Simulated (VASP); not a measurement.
# Rb (I4/mmm) in VASP: further runs

Rb is run at these levels: PBEsol; tasks: single point.

All numbers are computed with VASP 6.6.1; they aren't measurements. Logs are shortened: lines on timing, memory, paths and dates and some standing lists are left out, and cuts for length are marked.

**1. The cell of the first run**

The structure is tetragonal, space group I4/mmm (No. 139). Conventional cell: a = 6.300 Å, b = 6.300 Å, c = 4.454 Å, α = 90.00°, β = 90.00°, γ = 90.00°. Rb (site symmetry 4/mmm) has 10 Rb at 4.45 to 4.98 Å within 5.8 Å.

**2. Single point, PBEsol**

Input file INCAR:

```
PREC = Accurate
ENCUT = 520
EDIFF = 1E-6
ISMEAR = 0
SIGMA = 0.15
LREAL = False
LASPH = True
NELM = 100
ALGO = Fast
ISIF = 2
LWAVE = False
LCHARG = False
GGA = PS
NBANDS = 10
```

Input file KPOINTS:

```
regular mesh
0
Gamma
  14 14 14
```

Input file POSCAR:

```
Rb
1.0
   -3.1497870668      3.1497870668      2.2268994562
    3.1497870668     -3.1497870668      2.2268994562
    3.1497870668      3.1497870668     -2.2268994562
Rb
1
Direct
    0.0000000000      0.0000000000      0.0000000000
```

Potentials or basis: VASP PAW PBE potentials, release 64 (Rb_sv).

Run with:

```bash
cat potpaw_PBE.64/Rb_sv/POTCAR > POTCAR
mpirun -np 1 vasp_std > vasp.out
```

OUTCAR:

```text
PREC = Accurate
   ENCUT = 520
   EDIFF = 1E-6
   ISMEAR = 0
   LREAL = False
   LASPH = True
   NELM = 100
   ISIF = 2
   GGA = PS

 ion  position               nearest neighbor table
   1  0.000  0.000  0.000-

  LATTYP: Found a body centered tetragonal cell.
 ALAT       =     6.2995741336
 C/A-ratio  =     0.7070000000

  Lattice vectors:

 A1 = (  -3.1497870668,   3.1497870668,   2.2268994562)
 A2 = (   3.1497870668,  -3.1497870668,   2.2268994562)
 A3 = (   3.1497870668,   3.1497870668,  -2.2268994562)

Analysis of symmetry for initial positions (statically):
=====================================================================
 Subroutine PRICEL returns:
 Original cell was already a primitive cell.

 Routine SETGRP: Setting up the symmetry group for a
 body centered tetragonal supercell.

 Subroutine GETGRP returns: Found 16 space group operations
 (whereof 16 operations were pure point group operations)
 out of a pool of 16 trial point group operations.

The static configuration has the point symmetry D_4h.

Analysis of symmetry for dynamics (positions and initial velocities):
=====================================================================
 Subroutine PRICEL returns:
 Original cell was already a primitive cell.

 Routine SETGRP: Setting up the symmetry group for a
 body centered tetragonal supercell.

 Subroutine GETGRP returns: Found 16 space group operations
 (whereof 16 operations were pure point group operations)
 out of a pool of 16 trial point group operations.

The dynamic configuration has the point symmetry D_4h.

 Subroutine INISYM returns: Found 16 space group operations
 (whereof 16 operations are pure point group operations),
 and found     1 'primitive' translations

----------------------------------------------------------------------------------------

                                     Primitive cell

  volume of cell :      88.3737

  direct lattice vectors                    reciprocal lattice vectors
    -3.149787067  3.149787067  2.226899456     0.000000000  0.158740889  0.224527425
     3.149787067 -3.149787067  2.226899456     0.158740889  0.000000000  0.224527425
     3.149787067  3.149787067 -2.226899456     0.158740889  0.158740889  0.000000000

  length of vectors
     4.980100232  4.980100232  4.980100232     0.274974970  0.274974970  0.224493519

  position of ions in fractional coordinates (direct lattice)
     0.000000000  0.000000000  0.000000000

  ion indices of the primitive-cell ions
   primitive index   ion index
                 1           1

----------------------------------------------------------------------------------------

 KPOINTS: regular mesh

Automatic generation of k-mesh.
 Grid dimensions read from file:
 generate k-points for:   14   14   14

 Generating k-lattice:

  Cartesian coordinates                     Fractional coordinates (reciprocal lattice)
     0.000000000  0.011338635  0.016037673     0.071428571 -0.000000000  0.000000000
     0.011338635  0.000000000  0.016037673    -0.000000000  0.071428571  0.000000000
     0.011338635  0.011338635  0.000000000     0.000000000  0.000000000  0.071428571

  Length of vectors
     0.019641069  0.019641069  0.016035251

  Shift w.r.t. Gamma in fractional coordinates (k-lattice)
     0.000000000  0.000000000  0.000000000

 Subroutine IBZKPT returns following result:
 ===========================================

 Found    244 irreducible k-points:

 Following reciprocal coordinates:
            Coordinates               Weight
  0.000000  0.000000  0.000000      1.000000
  0.071429  0.000000  0.000000      8.000000
  0.142857  0.000000  0.000000      8.000000
  0.214286  0.000000 -0.000000      8.000000
  0.285714  0.000000 -0.000000      8.000000
  0.357143  0.000000  0.000000      8.000000
[... 16 lines left out ...]
  0.214286  0.142857  0.000000     16.000000
  0.285714  0.142857 -0.000000     16.000000
 [... further k-points ...]
   k-points           NKPTS =    244   k-points in BZ     NKDIM =    244   number of bands    NBANDS=     10
   number of dos      NEDOS =    301   number of ions     NIONS =      1
   total plane-waves  NPLWV =  64000
   dimension x,y,z NGX =    40 NGY =   40 NGZ =   40
   dimension x,y,z NGXF=    80 NGYF=   80 NGZF=   80
   ions per type =               1
   NGX,Y,Z   is equivalent  to a cutoff of  13.35, 13.35, 13.35 a.u.
   NGXF,Y,Z  is equivalent  to a cutoff of  26.71, 26.71, 26.71 a.u.
 SYSTEM =  unknown system
   PREC   = accura    normal or accurate (medium, high low for compatibility)
   ISTART =      0    job   : 0-new  1-cont  2-samecut
   ICHARG =      2    charge: 1-file 2-atom 10-const
   ISPIN  =      1    spin polarized calculation?
   LNONCOLLINEAR =      F non collinear calculations
   LSORBIT =      F    spin-orbit coupling
   LASPH  =      T    aspherical Exc in radial PAW
   ENCUT  =  520.0 eV  38.22 Ry    6.18 a.u.   9.26  9.26  9.26*2*pi/ulx,y,z
   NELM   =    100;   NELMIN=  2; NELMDL= -5     # of ELM steps
   EDIFF  = 0.1E-05   stopping-criterion for ELM
   LREAL  =      F    real-space projection
[... 7 lines left out ...]
   TEBEG  =    0.0;   TEEND  =   0.0 temperature during run
   PSTRESS=    0.0 pullay stress
   NELECT =       9.0000    total number of electrons
   NUPDOWN=      -1.0000    fix difference up-down
   EMIN   =  10.00;   EMAX   =-10.00  energy-range for DOS
   EFERMI =   0.00;   METHOD = LEGACY
   ISMEAR =     0;   SIGMA  =   0.15  broadening in eV -4-tet -1-fermi 0-gaus
   EFERMI_NEDOS =   21; number of points for ismear=-14 and -15
   IALGO  =     68    algorithm
   IMIX   =      4    mixing-type and parameters
     AMIX     =   0.40;   BMIX     =  1.00
     AMIX_MAG =   1.60;   BMIX_MAG =  1.00
  volume/ion in A,a.u.               =      88.37       596.38
  Fermi-wavevector in a.u.,A,eV,Ry     =   0.764507  1.444708  7.952205  0.584471
  Thomas-Fermi vector in A             =   1.864423
   LORBIT       =      0    0 simple, 1 ext, 2 COOP (PROOUT), +10 PAW based schemes
   GGA     = PS    functional components
   LHFCALC =     F    Hartree Fock is set to
   AEXX    =    0.0000 exact exchange contribution
   IVDW    =     0    specifies the selected vdW correction
   LEPSILON=     F    determine dielectric tensor
   LRPA    =     F    only Hartree local field effects (RPA)
 non-spin polarized calculation
 RMM-DIIS sequential band-by-band and
 Gauss-broadening in eV      SIGMA  =   0.15
  energy-cutoff  :      520.00
  volume of cell :       88.37
 maximum number of plane-waves:      2408
 NGX is ok and might be reduce to    40

 number of electron       9.0000000 magnetization

 Free energy of the ion-electron system (eV)
  ---------------------------------------------------
  ext. energy  EPLUGINS =         0.00000000
  ---------------------------------------------------
  free energy    TOTEN  =        -0.99254662 eV

  energy without entropy =       -0.98372066  energy(sigma->0) =       -0.98813364

 E-fermi :   0.0188     XC(G=0):  -5.5885

 val. band max:        0.0156095029   @ k =   0.5000   0.5000   0.1429
 cond. band min:       0.0317033241   @ k =   0.4286   0.4286   0.0714
 fundamental gap:      0.0160938212
 Fermi energy:         0.0188012077

 k-point     1 :       0.0000    0.0000    0.0000
  band No.  band energies     occupation
      1     -28.8701      2.00000
      2     -12.9166      2.00000
      3     -12.9166      2.00000
      4     -12.8839      2.00000
      5      -1.9985      2.00000
      6       2.6479      0.00000
      7       3.3914      0.00000
      8       4.8134      0.00000
      9       4.8134      0.00000
     10       5.6702      0.00000

 k-point     2 :       0.0714    0.0000    0.0000
  band No.  band energies     occupation
      1     -28.8696      2.00000
      2     -12.9180      2.00000
      3     -12.9177      2.00000
      4     -12.8930      2.00000
      5      -1.9235      2.00000
      6       2.6633      0.00000
      7       3.4120      0.00000
      8       4.5628      0.00000
      9       4.5842      0.00000
     10       5.4914      0.00000

 k-point     3 :       0.1429    0.0000    0.0000
  band No.  band energies     occupation
      1     -28.8682      2.00000
      2     -12.9273      2.00000
      3     -12.9204      2.00000
      4     -12.9130      2.00000
      5      -1.7028      2.00000
      6       2.6820      0.00000
      7       3.3753      0.00000
      8       4.2379      0.00000
      9       4.2553      0.00000
     10       5.2681      0.00000

 k-point     4 :       0.2143    0.0000   -0.0000
  band No.  band energies     occupation
      1     -28.8661      2.00000
      2     -12.9613      2.00000
      3     -12.9245      2.00000
      4     -12.9205      2.00000
      5      -1.3494      2.00000
      6       2.6318      0.00000
      7       3.0654      0.00000
      8       4.1174      0.00000
      9       4.2674      0.00000
     10       5.0187      0.00000
[... 222 lines left out ...]
 k-point    22 :       0.1429    0.1429    0.0000
  band No.  band energies     occupation
      1     -28.8642      2.00000
      2     -12.9977      2.00000
      3     -12.9275      2.00000
      4     -12.9194      2.00000
      5      -1.0551      2.00000
      6       2.5593      0.00000
      7       2.9791      0.00000
      8       3.7495      0.00000
      9       4.6501      0.00000
     10       4.6761      0.00000

 k-point    23 :       0.2143    0.1429    0.0000
  band No.  band energies     occupation
      1     -28.8621      2.00000
      2     -13.0341      2.00000
      3     -12.9313      2.00000
      4     -12.9235      2.00000
      5      -0.5690      2.00000
      6       2.3574      0.00000
      7       2.4637      0.00000
      8       3.9998      0.00000
      9       4.4145      0.00000
     10       5.1192      0.00000

 k-point    24 :       0.2857    0.1429   -0.0000
  band No.  band energies     occupation
      1     -28.8606      2.00000
      2     -13.0598      2.00000
      3     -12.9339      2.00000
      4     -12.9295      2.00000
      5      -0.0160      1.25718
      6       1.9299      0.00000
      7       2.2157      0.00000
      8       4.1373      0.00000
      9       4.3419      0.00000
     10       5.5764      0.00000

 [... further k-points ...]

------------------------ aborting loop because EDIFF is reached ----------------------------------------

  FORCE on cell =-STRESS in cart. coord.  units (eV):
  Direction    XX          YY          ZZ          XY          YZ          ZX
  --------------------------------------------------------------------------------------
  -------------------------------------------------------------------------------------
  Total       -0.1345335     -0.1345335      0.3326922      0.0000000     -0.0000000      0.0000000
  in kB       -2.4390344     -2.4390344      6.0315669      0.0000000     -0.0000000      0.0000000
  external PRESSURE =       0.3844994 kB  Pullay stress =       0.0000000 kB

 VOLUME and BASIS-vectors are now :
 -----------------------------------------------------------------------------
  energy-cutoff  :      520.00
  volume of cell :       88.37
      direct lattice vectors                 reciprocal lattice vectors
    -3.149787067  3.149787067  2.226899456     0.000000000  0.158740889  0.224527425
     3.149787067 -3.149787067  2.226899456     0.158740889  0.000000000  0.224527425
     3.149787067  3.149787067 -2.226899456     0.158740889  0.158740889  0.000000000

 POSITION                                       TOTAL-FORCE (eV/Angst)
 -----------------------------------------------------------------------------------
      0.00000      0.00000      0.00000        -0.000000     -0.000000     -0.000000
 -----------------------------------------------------------------------------------
    total drift:                               -0.000000     -0.000000     -0.000000

  FREE ENERGIE OF THE ION-ELECTRON SYSTEM (eV)
  ---------------------------------------------------
  free  energy   TOTEN  =        -0.9925466238 eV

  energy  without entropy=       -0.9837206595  energy(sigma->0) =       -0.98813364
```

Wall time 5.8 min (1 thread of Intel Xeon 8259CL, shared host); peak memory 0.38 GiB.

What came out:

```yaml
Free_energy: -0.9925 eV
Pressure: 0.0 GPa
Band_gap_on_the_k_mesh: zero (an odd number of electrons rules out a gap without spin polarisation)
```

Caveat: the PAW data sets were made with another functional, which shifts forces and pressure a little.

**3. Single point, PBEsol**

Input file INCAR:

```
SYSTEM = Rb
PREC = Accurate ; ENCUT = 520
EDIFF = 1E-6 ; ISMEAR = 0
SIGMA = 0.15 ; LREAL = .FALSE.
LASPH = .TRUE. ; NELM = 60
ALGO = Fast ; ISIF = 2
LWAVE = .FALSE. ; LCHARG = .FALSE.
GGA = PS ; NBANDS = 10
```

Input file KPOINTS:

```
Automatic mesh
0
G
  14 14 14
  0 0 0
```

Input file POSCAR:

```
Rb
1.0
   -2.9622021407      2.9622021407      2.5178718196
    2.9622021407     -2.9622021407      2.5178718196
    2.9622021407      2.9622021407     -2.5178718196
Rb
1
Direct
    0.0000000000      0.0000000000      0.0000000000
```

Potentials or basis: VASP PAW PBE potentials, release 64 (Rb_sv).

Run with:

```bash
cat potpaw_PBE.64/Rb_sv/POTCAR > POTCAR
mpirun -np 1 vasp_std > vasp.out
```

It took 3.2 min on 1 thread of Intel Xeon 8259CL, shared host; peak memory 0.35 GiB.

It converged, with:

```
Free energy            : -1.0248 eV
Pressure               : 0.0 GPa
Band gap on the k mesh : zero (an odd number of electrons rules out a gap without spin polarisation)
```

Stress tensor (GPa, compression positive):
```
-0.11  0.00  0.00
 0.00 -0.11  0.00
 0.00  0.00  0.08
```

Levels at points of the mesh, in eV from the Fermi level:
```csv
k point,band 1,band 2,band 3,band 4,band 5,band 6,band 7,band 8,band 9
"(0.00, 0.00, 0.00)",-28.84,-12.89,-12.89,-12.88,-2.01,3.18,4.06,4.10,4.10
"(0.50, 0.00, 0.00)",-28.84,-13.00,-12.92,-12.90,0.35,0.97,2.34,4.35,5.05
"(0.50, 0.50, 0.00)",-28.84,-12.99,-12.91,-12.88,0.03,0.57,3.28,3.91,4.88
"(0.50, 0.50, 0.50)",-28.83,-12.97,-12.97,-12.94,1.05,1.40,2.80,2.80,4.50
```

Caveat: the PAW data sets were made with another functional, which shifts forces and pressure a little.

**4. Single point, PBEsol**

Input file INCAR:

```
SYSTEM = Rb
PREC = Accurate
ENCUT = 520
EDIFF = 1E-6
ISMEAR = 0
SIGMA = 0.15
LREAL = .FALSE.
LASPH = .TRUE.
NELM = 100
ALGO = Fast
ISIF = 2
LWAVE = .FALSE.
LCHARG = .FALSE.
GGA = PS
NBANDS = 10
```

Input file KPOINTS:

```
regular mesh
0
G
  14 14 14
  0 0 0
```

Input file POSCAR:

```
Rb
1.0
   -2.6405470970      2.6405470970      3.1686565164
    2.6405470970     -2.6405470970      3.1686565164
    2.6405470970      2.6405470970     -3.1686565164
Rb
1
Direct
    0.0000000000      0.0000000000      0.0000000000
```

Run with:

```bash
cat potpaw_PBE.64/Rb_sv/POTCAR > POTCAR
mpirun -np 1 vasp_std > vasp.out
```

It took 4 min on 1 thread of Intel Xeon 8259CL, shared host; peak memory 0.35 GiB.

It converged, with:

* Free energy: -1.0290 eV
* Pressure: -0.1 GPa
* Band gap on the k mesh: zero (an odd number of electrons rules out a gap without spin polarisation)

Levels at points of the mesh, in eV from the Fermi level:
| k point | band 2 | band 3 | band 4 | band 5 | band 6 | band 7 | band 8 | band 9 |
| --- | --- | --- | --- | --- | --- | --- | --- | --- |
| (0.00, 0.00, 0.00) | -12.88 | -12.88 | -12.88 | -2.01 | 3.54 | 3.54 | 4.06 | 4.37 |
| (0.50, 0.00, 0.00) | -12.99 | -12.91 | -12.89 | 0.15 | 0.70 | 2.98 | 3.89 | 5.43 |
| (0.50, 0.50, 0.00) | -12.98 | -12.92 | -12.90 | 0.44 | 1.11 | 2.07 | 4.78 | 4.80 |
| (0.50, 0.50, 0.50) | -12.98 | -12.94 | -12.94 | 0.94 | 1.52 | 2.23 | 3.95 | 3.95 |

Caveat: the PAW data sets were made with another functional, which shifts forces and pressure a little.

**5. The runs side by side**

| cell | gap on the mesh (eV) | pressure (GPa) |
| --- | --- | --- |
| a = 4.980 Å, angles 101.5, 101.5, 126.9°, 1 atom | none | 0.0 |
| a = 4.888 Å, angles 105.4, 105.4, 118.0°, 1 atom | none | 0.0 |
| a = 4.897 Å, angles 114.7, 114.7, 99.4°, 1 atom | none | -0.1 |

Alike in all rows: task single point; level PBEsol; potentials or basis VASP PAW PBE potentials, release 64 (Rb_sv); no spin polarisation; k mesh 14 × 14 × 14; cutoff (eV) 520; smearing gaussian 0.15 eV.

Caveats: the PAW data sets were made with another functional, which shifts forces and pressure a little.

Total energies depend on the potentials used, so only differences within one code and one set of settings carry meaning.

The gap in the log of VASP goes by the Fermi energy; the results here count the filled bands.